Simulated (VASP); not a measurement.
# SnSe2 (C2/m) in VASP: notebook

SnSe2 is run at these levels: LDA; tasks: single point.

All numbers are computed with VASP 6.6.1; they aren't measurements. Logs are shortened: lines on timing, memory, paths and dates and some standing lists are left out, and cuts for length are marked.

### Step 1. The cell of the first run

Symmetry: C2/m, No. 12, monoclinic system. Conventional cell: a = 5.611 Å, b = 3.811 Å, c = 6.137 Å, α = 90.00°, β = 90.00°, γ = 90.00°. Sn (site symmetry 2/m) has 6 Se at 2.42 to 2.62 Å within 3.2 Å. Within 3.2 Å of Se (site symmetry m) lie 3 Sn at 2.42 to 2.62 Å.

### Step 2. Single point, LDA (strain -0.1500 x Voigt [0, 1, 0, 0, 0, 0])

Input file INCAR:

```
PREC = Accurate
ENCUT = 520
EDIFF = 1E-7
ISMEAR = 0
SIGMA = 0.05
LREAL = False
LASPH = True
NELM = 80
ALGO = Normal
ISIF = 2
LWAVE = False
LCHARG = False
GGA = CA
NBANDS = 20
```

Input file KPOINTS:

```
Automatic mesh
0
Gamma
  9 9 6
```

Input file POSCAR:

```
SnSe2
1.0
    3.8109987816      0.0000000000      0.0000000000
   -1.9054993908      2.8053584948      0.0000000000
    0.0000000000      0.0000000000      6.1370000000
Sn Se
1 2
Direct
    0.0000000000      0.0000000000      0.0000000000
    0.3333333333      0.6666666667      0.2500000000
    0.6666666667      0.3333333333      0.7500000000
```

Potentials or basis: VASP PAW LDA potentials, release 64 (Sn_d, Se).

The run is started by

```
cat potpaw_LDA.64/Sn_d/POTCAR potpaw_LDA.64/Se/POTCAR > POTCAR
mpirun -np 1 vasp_std > vasp.out
```

OUTCAR:

```text
PREC = Accurate
   ENCUT = 520
   EDIFF = 1E-7
   ISMEAR = 0
   LREAL = False
   LASPH = True
   NELM = 80
   ISIF = 2
   GGA = CA

 ion  position               nearest neighbor table
   1  0.000  0.000  0.000-   2 2.42   3 2.42   3 2.62   2 2.62   3 2.62   2 2.62
   2  0.333  0.667  0.250-   1 2.42   1 2.62   1 2.62
   3  0.667  0.333  0.750-   1 2.42   1 2.62   1 2.62

  Warning from LATTYP: Monoclinic adjustment (A1->A3, A2->A1, A3->A2)!
  LATTYP: Found a base centered orthorhombic cell.
 ALAT       =     3.8109987816
 B/A-ratio  =     1.4722431864
 C/A-ratio  =     1.6103390087

  Lattice vectors:

 A1 = (   1.9054993908,  -2.8053584948,   0.0000000000)
 A2 = (   1.9054993908,   2.8053584948,   0.0000000000)
 A3 = (   0.0000000000,   0.0000000000,   6.1370000000)

Analysis of symmetry for initial positions (statically):
=====================================================================
 Subroutine PRICEL returns:
 Original cell was already a primitive cell.

 Routine SETGRP: Setting up the symmetry group for a
 base centered orthorhombic supercell.

 Subroutine GETGRP returns: Found  4 space group operations
 (whereof  4 operations were pure point group operations)
 out of a pool of  8 trial point group operations.

The static configuration has the point symmetry C_2h.

Analysis of symmetry for dynamics (positions and initial velocities):
=====================================================================
 Subroutine PRICEL returns:
 Original cell was already a primitive cell.

 Routine SETGRP: Setting up the symmetry group for a
 base centered orthorhombic supercell.

 Subroutine GETGRP returns: Found  4 space group operations
 (whereof  4 operations were pure point group operations)
 out of a pool of  8 trial point group operations.

The dynamic configuration has the point symmetry C_2h.

 Subroutine INISYM returns: Found  4 space group operations
 (whereof  4 operations are pure point group operations),
 and found     1 'primitive' translations

----------------------------------------------------------------------------------------

                                     Primitive cell

  volume of cell :      65.6120

  direct lattice vectors                    reciprocal lattice vectors
     3.810998782  0.000000000  0.000000000     0.262398405  0.178230341  0.000000000
    -1.905499391  2.805358495  0.000000000     0.000000000  0.356460681  0.000000000
     0.000000000  0.000000000  6.137000000     0.000000000  0.000000000  0.162946065

  length of vectors
     3.810998782  3.391307154  6.137000000     0.317204945  0.356460681  0.162946065

  position of ions in fractional coordinates (direct lattice)
     0.000000000  0.000000000  0.000000000
     0.333333333  0.666666667  0.250000000
     0.666666667  0.333333333  0.750000000

  ion indices of the primitive-cell ions
   primitive index   ion index
                 1           1
                 2           2
                 3           3

----------------------------------------------------------------------------------------

 KPOINTS: Automatic mesh

Automatic generation of k-mesh.
 Grid dimensions read from file:
 generate k-points for:    9    9    6

 Generating k-lattice:

  Cartesian coordinates                     Fractional coordinates (reciprocal lattice)
     0.029155378  0.019803371  0.000000000     0.111111111  0.000000000  0.000000000
     0.000000000  0.039606742  0.000000000     0.000000000  0.111111111  0.000000000
     0.000000000  0.000000000  0.027157677     0.000000000  0.000000000  0.166666667

  Length of vectors
     0.035244994  0.039606742  0.027157677

  Shift w.r.t. Gamma in fractional coordinates (k-lattice)
     0.000000000  0.000000000  0.000000000

 Subroutine IBZKPT returns following result:
 ===========================================

 Found    140 irreducible k-points:

 Following reciprocal coordinates:
            Coordinates               Weight
  0.000000  0.000000  0.000000      1.000000
  0.111111 -0.000000  0.000000      4.000000
  0.222222  0.000000  0.000000      4.000000
  0.333333  0.000000  0.000000      4.000000
  0.444444  0.000000  0.000000      4.000000
  0.000000  0.111111  0.000000      2.000000
[... 16 lines left out ...]
  0.333333  0.333333  0.000000      2.000000
  0.000000  0.444444  0.000000      2.000000
 [... further k-points ...]
   k-points           NKPTS =    140   k-points in BZ     NKDIM =    140   number of bands    NBANDS=     20
   number of dos      NEDOS =    301   number of ions     NIONS =      3
   total plane-waves  NPLWV =  37632
   dimension x,y,z NGX =    28 NGY =   28 NGZ =   48
   dimension x,y,z NGXF=    56 NGYF=   56 NGZF=   96
   ions per type =               1   2
   NGX,Y,Z   is equivalent  to a cutoff of  12.21, 13.73, 13.00 a.u.
   NGXF,Y,Z  is equivalent  to a cutoff of  24.43, 27.45, 26.01 a.u.
 SYSTEM =  unknown system
   PREC   = accura    normal or accurate (medium, high low for compatibility)
   ISTART =      0    job   : 0-new  1-cont  2-samecut
   ICHARG =      2    charge: 1-file 2-atom 10-const
   ISPIN  =      1    spin polarized calculation?
   LNONCOLLINEAR =      F non collinear calculations
   LSORBIT =      F    spin-orbit coupling
   LASPH  =      T    aspherical Exc in radial PAW
   ENCUT  =  520.0 eV  38.22 Ry    6.18 a.u.   7.09  6.31 11.41*2*pi/ulx,y,z
   NELM   =     80;   NELMIN=  2; NELMDL= -5     # of ELM steps
   EDIFF  = 0.1E-06   stopping-criterion for ELM
   LREAL  =      F    real-space projection
   EDIFFG = 0.1E-05   stopping-criterion for IOM
   NSW    =      0    number of steps for IOM
   IBRION =     -1    ionic relax: 0-MD 1-quasi-New 2-CG
   NFREE  =      0    steps in history (QN), initial steepest desc. (CG)
   ISIF   =      2    stress and relaxation
   ISYM   =      2    0-nonsym 1-usesym 2-fastsym
   POTIM  = 0.5000    time-step for ionic-motion
   TEBEG  =    0.0;   TEEND  =   0.0 temperature during run
   PSTRESS=    0.0 pullay stress
   NELECT =      26.0000    total number of electrons
   NUPDOWN=      -1.0000    fix difference up-down
   EMIN   =  10.00;   EMAX   =-10.00  energy-range for DOS
   EFERMI =   0.00;   METHOD = LEGACY
   ISMEAR =     0;   SIGMA  =   0.05  broadening in eV -4-tet -1-fermi 0-gaus
   EFERMI_NEDOS =   21; number of points for ismear=-14 and -15
   IALGO  =     38    algorithm
   IMIX   =      4    mixing-type and parameters
     AMIX     =   0.40;   BMIX     =  1.00
     AMIX_MAG =   1.60;   BMIX_MAG =  1.00
  volume/ion in A,a.u.               =      21.87       147.59
  Fermi-wavevector in a.u.,A,eV,Ry     =   1.202462  2.272324 19.672880  1.445916
  Thomas-Fermi vector in A             =   2.338243
   LORBIT       =      0    0 simple, 1 ext, 2 COOP (PROOUT), +10 PAW based schemes
   GGA     = CA    functional components
   LHFCALC =     F    Hartree Fock is set to
   AEXX    =    0.0000 exact exchange contribution
   IVDW    =     0    specifies the selected vdW correction
   LEPSILON=     F    determine dielectric tensor
   LRPA    =     F    only Hartree local field effects (RPA)
 non-spin polarized calculation
 Gauss-broadening in eV      SIGMA  =   0.05
  energy-cutoff  :      520.00
  volume of cell :       65.61
 maximum number of plane-waves:      1784
   NGX = 15   NGY = 13   NGZ = 23

 number of electron      26.0000004 magnetization

 Free energy of the ion-electron system (eV)
  ---------------------------------------------------
  ext. energy  EPLUGINS =         0.00000000
  ---------------------------------------------------
  free energy    TOTEN  =       -12.80634086 eV

  energy without entropy =      -12.80496040  energy(sigma->0) =      -12.80565063

 E-fermi :   6.3745     XC(G=0): -10.5016

 val. band max:        6.3679574630   @ k =   0.0000   0.0000   0.3333
 cond. band min:       6.3827587506   @ k =   0.2222   0.0000   0.1667
 fundamental gap:      0.0148012876
 Fermi energy:         6.3745425839

 k-point     1 :       0.0000    0.0000    0.0000
  band No.  band energies     occupation
      1     -15.5059      2.00000
      2     -15.4735      2.00000
      3     -15.3955      2.00000
      4     -15.3436      2.00000
      5     -15.3396      2.00000
      6      -9.4386      2.00000
[... 12 lines left out ...]
     19      14.2824      0.00000
     20      16.2344      0.00000

 k-point     2 :       0.1111   -0.0000    0.0000
  band No.  band energies     occupation
      1     -15.5067      2.00000
      2     -15.4747      2.00000
      3     -15.3905      2.00000
      4     -15.3470      2.00000
      5     -15.3411      2.00000
      6      -9.2834      2.00000
[... 12 lines left out ...]
     19      14.3452      0.00000
     20      15.0939      0.00000

 k-point     3 :       0.2222    0.0000    0.0000
  band No.  band energies     occupation
      1     -15.5392      2.00000
      2     -15.4576      2.00000
      3     -15.3834      2.00000
      4     -15.3481      2.00000
      5     -15.3356      2.00000
      6      -8.8293      2.00000
[... 12 lines left out ...]
     19      14.7187      0.00000
     20      15.2326      0.00000

 k-point     4 :       0.3333    0.0000    0.0000
  band No.  band energies     occupation
      1     -15.5852      2.00000
      2     -15.4468      2.00000
      3     -15.3893      2.00000
      4     -15.3276      2.00000
      5     -15.3180      2.00000
      6      -8.1294      2.00000
[... 429 lines left out ...]
 k-point    23 :       0.3333    0.3333    0.0000
  band No.  band energies     occupation
      1     -15.5938      2.00000
      2     -15.4576      2.00000
      3     -15.3812      2.00000
      4     -15.3317      2.00000
      5     -15.3062      2.00000
      6      -6.3699      2.00000
[... 12 lines left out ...]
     19      15.8713      0.00000
     20      15.9743      0.00000

 k-point    24 :       0.0000    0.4444    0.0000
  band No.  band energies     occupation
      1     -15.6593      2.00000
      2     -15.4192      2.00000
      3     -15.4038      2.00000
      4     -15.2951      2.00000
      5     -15.2789      2.00000
      6      -6.8594      2.00000
[... 12 lines left out ...]
     19      16.1010      0.00000
     20      17.2793      0.00000

 [... further k-points ...]

------------------------ aborting loop because EDIFF is reached ----------------------------------------

  FORCE on cell =-STRESS in cart. coord.  units (eV):
  Direction    XX          YY          ZZ          XY          YZ          ZX
  --------------------------------------------------------------------------------------
  -------------------------------------------------------------------------------------
  Total        5.3235656     12.5310525      6.3219757      0.0000000      2.7533374      0.0000000
  in kB      129.9959702    305.9953544    154.3761136      0.0000000     67.2336539      0.0000000
  external PRESSURE =     196.7891461 kB  Pullay stress =       0.0000000 kB

 VOLUME and BASIS-vectors are now :
 -----------------------------------------------------------------------------
  energy-cutoff  :      520.00
  volume of cell :       65.61
      direct lattice vectors                 reciprocal lattice vectors
     3.810998782  0.000000000  0.000000000     0.262398405  0.178230341  0.000000000
    -1.905499391  2.805358495  0.000000000     0.000000000  0.356460681  0.000000000
     0.000000000  0.000000000  6.137000000     0.000000000  0.000000000  0.162946065

 POSITION                                       TOTAL-FORCE (eV/Angst)
 -----------------------------------------------------------------------------------
      0.00000      0.00000      0.00000         0.000000      0.000000      0.000000
     -0.00000      1.87024      1.53425        -0.000000      0.882765      2.049487
      1.90550      0.93512      4.60275         0.000000     -0.882765     -2.049487
 -----------------------------------------------------------------------------------
    total drift:                               -0.000000     -0.000000     -0.000000

  FREE ENERGIE OF THE ION-ELECTRON SYSTEM (eV)
  ---------------------------------------------------
  free  energy   TOTEN  =       -12.8063408610 eV

  energy  without entropy=      -12.8049603967  energy(sigma->0) =      -12.80565063
```

It took 96 s on 1 thread of Intel Xeon Platinum 8488C (Sapphire Rapids), shared host; peak memory 0.29 GiB.

Results:

| Item | Value |
| --- | --- |
| Free energy | -12.8063 eV |
| Pressure | 19.7 GPa |
| Largest force | 2.232 eV/Å |
| Band gap on the k mesh | zero (bands 13 and 14 overlap by 0.36 eV) |

Forces in eV/Å, atoms in the order of the input:
```
Sn   0.000  0.000  0.000
Se   0.000  0.883  2.049
Se   0.000 -0.883 -2.049
```

Levels at points of the mesh, in eV from the Fermi level:
```csv
k point,band 9,band 10,band 11,band 12,band 13,band 14,band 15,band 16,band 17,band 18
"(0.00, 0.00, 0.00)",-1.38,-1.10,-0.77,-0.20,-0.17,1.82,2.58,3.93,6.79,7.33
"(0.00, 0.00, 0.50)",-3.65,-1.19,-0.62,-0.48,0.02,2.56,3.40,3.70,6.60,7.36
```

Caveat: the cell differs from its parent crystal (strain -0.1500 x Voigt [0, 1, 0, 0, 0, 0]); the stress differs along the axes, from 13 to 31 GPa; semilocal functionals underestimate gaps, and a narrow one can read as zero; spin-orbit coupling is left out, which moves the levels of the heavy elements; forces of over 1 eV/Å act on the atoms, so gaps and moduli don't describe the material at rest.

### Step 3. Single point, LDA (strain -0.1125 x Voigt [0, 1, 0, 0, 0, 0])

Input file INCAR:

```
SYSTEM = SnSe2
PREC = Accurate
ENCUT = 520
EDIFF = 1E-6
ISMEAR = 0
SIGMA = 0.05
LREAL = .FALSE.
LASPH = .TRUE.
NELM = 80
ALGO = Normal
ISIF = 2
LWAVE = .FALSE.
LCHARG = .FALSE.
NBANDS = 20
```

Input file KPOINTS:

```
Automatic mesh
0
G
  9 9 6
  0 0 0
```

Changes to POSCAR since step 2:

```diff
@@ -3,3 +3,3 @@
     3.8109987816      0.0000000000      0.0000000000
-   -1.9054993908      2.8053584948      0.0000000000
+   -1.9054993908      2.9291243108      0.0000000000
     0.0000000000      0.0000000000      6.1370000000
```

Potentials or basis: VASP PAW LDA potentials, release 64 (Sn_d, Se).

The run is started by

```
cat potpaw_LDA.64/Sn_d/POTCAR potpaw_LDA.64/Se/POTCAR > POTCAR
mpirun -np 1 vasp_std > vasp.out
```

OUTCAR:

```text
SYSTEM = SnSe2
   PREC = Accurate
   ENCUT = 520
   EDIFF = 1E-6
   ISMEAR = 0
   LREAL = .FALSE.
   LASPH = .TRUE.
   NELM = 80
   ISIF = 2

 ion  position               nearest neighbor table
   1  0.000  0.000  0.000-   2 2.48   3 2.48   3 2.63   2 2.63   3 2.63   2 2.63
   2  0.333  0.667  0.250-   1 2.48   1 2.63   1 2.63
   3  0.667  0.333  0.750-   1 2.48   1 2.63   1 2.63

  Warning from LATTYP: Monoclinic adjustment (A1->A3, A2->A1, A3->A2)!
  LATTYP: Found a base centered orthorhombic cell.
 ALAT       =     3.8109987816
[... 747 lines left out ...]

  FORCE on cell =-STRESS in cart. coord.  units (eV):
  Direction    XX          YY          ZZ          XY          YZ          ZX
  --------------------------------------------------------------------------------------
  -------------------------------------------------------------------------------------
  Total        3.5847807      8.7523382      4.5242217      0.0000000      1.4951964      0.0000000
  in kB       83.8379085    204.6925025    105.8087852      0.0000000     34.9684257      0.0000000
  external PRESSURE =     131.4463987 kB  Pullay stress =       0.0000000 kB

 VOLUME and BASIS-vectors are now :
 -----------------------------------------------------------------------------
  energy-cutoff  :      520.00
  volume of cell :       68.51
      direct lattice vectors                 reciprocal lattice vectors
     3.810998782  0.000000000  0.000000000     0.262398405  0.170699481  0.000000000
    -1.905499391  2.929124311  0.000000000     0.000000000  0.341398962  0.000000000
     0.000000000  0.000000000  6.137000000     0.000000000  0.000000000  0.162946065

 POSITION                                       TOTAL-FORCE (eV/Angst)
 -----------------------------------------------------------------------------------
      0.00000      0.00000      0.00000         0.000000      0.000000      0.000000
     -0.00000      1.95275      1.53425         0.000000      0.490889      1.502368
      1.90550      0.97637      4.60275        -0.000000     -0.490889     -1.502368
 -----------------------------------------------------------------------------------
    total drift:                               -0.000000     -0.000000     -0.000000

  FREE ENERGIE OF THE ION-ELECTRON SYSTEM (eV)
  ---------------------------------------------------
  free  energy   TOTEN  =       -13.2639336742 eV

  energy  without entropy=      -13.2632053349  energy(sigma->0) =      -13.26356950
```

Run time: 87 s. Hardware: 1 thread of Intel Xeon Platinum 8488C (Sapphire Rapids), shared host; peak memory 0.29 GiB.

What came out:

```
Free energy            : -13.2639 eV
Pressure               : 13.1 GPa
Largest force          : 1.581 eV/Å
Band gap on the k mesh : zero (bands 13 and 14 overlap by 0.07 eV)
```

Forces on the atoms (eV/Å):
```
Sn   0.000  0.000  0.000
Se   0.000  0.491  1.502
Se   0.000 -0.491 -1.502
```

Stress tensor (GPa, compression positive):
```
 8.38  0.00  0.00
 0.00 20.47  3.50
 0.00  3.50 10.58
```

Caveat: the cell differs from its parent crystal (strain -0.1125 x Voigt [0, 1, 0, 0, 0, 0]); the stress differs along the axes, from 8 to 20 GPa; semilocal functionals underestimate gaps, and a narrow one can read as zero; spin-orbit coupling is left out, which moves the levels of the heavy elements; forces of over 1 eV/Å act on the atoms, so gaps and moduli don't describe the material at rest.

[end of part 1 of 2]

The gap in the log of VASP goes by the Fermi energy; the results here count the filled bands.